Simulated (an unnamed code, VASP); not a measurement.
**KMgF3 in VASP and in the unnamed code**

```
Mg K F
1.0
     4.05445    0.00000    0.00000
     0.00000    4.05445    0.00000
     0.00000    0.00000    4.05445
Mg K F
1 1 3
Direct
  0.00000 0.00000 0.00000
  0.50000 0.50000 0.50000
  0.50000 0.00000 0.00000
  0.00000 0.50000 0.00000
  0.00000 0.00000 0.50000
```

Alike in both runs: functional PBE; k mesh 6 × 6 × 6; occupations gaussian, width 0.02 eV; no spin polarisation.

The unnamed code relaxed the structure, and its values are those at the end. VASP's run is a single point on that final structure, the one shown.

```csv
,VASP,unnamed code
version,VASP 6.6.1,unnamed code
potentials or method,"VASP PAW PBE potentials, release 64 (Mg, K_sv, F), cutoff 520 eV","scalar-relativistic, plane waves, PAW"
valence electrons in the cell,32,40
```

|  | VASP | unnamed code | unnamed code less VASP |
| --- | --- | --- | --- |
| gap on the k mesh at the Fermi level (eV) | 6.93 | 6.96 | +0.031 |
| least direct gap on the mesh (eV) | 7.25 | 7.28 | +0.029 |
| pressure (GPa) | -0.4 | 0.0 | +0.42 |

VASP's potentials hold 32 valence electrons a cell and the unnamed code's 40, so a difference there can come from the potentials and not from the codes.

Time and hardware:

- unnamed code: 26 s of wall time on 1 thread of an Intel Xeon Platinum 8259CL (Skylake/Cascade Lake), started by `dft run input.yaml --threads 1 --pin off --max-ram 2560MiB --backend cpu --events-out ev --progress --plain --runs-dir out`.

Each run was timed once on a host shared with other jobs, which can slow it. The unnamed code's time covers its whole relaxation, of 8 steps. The unnamed code was a development build. These times show the scale of the cost.
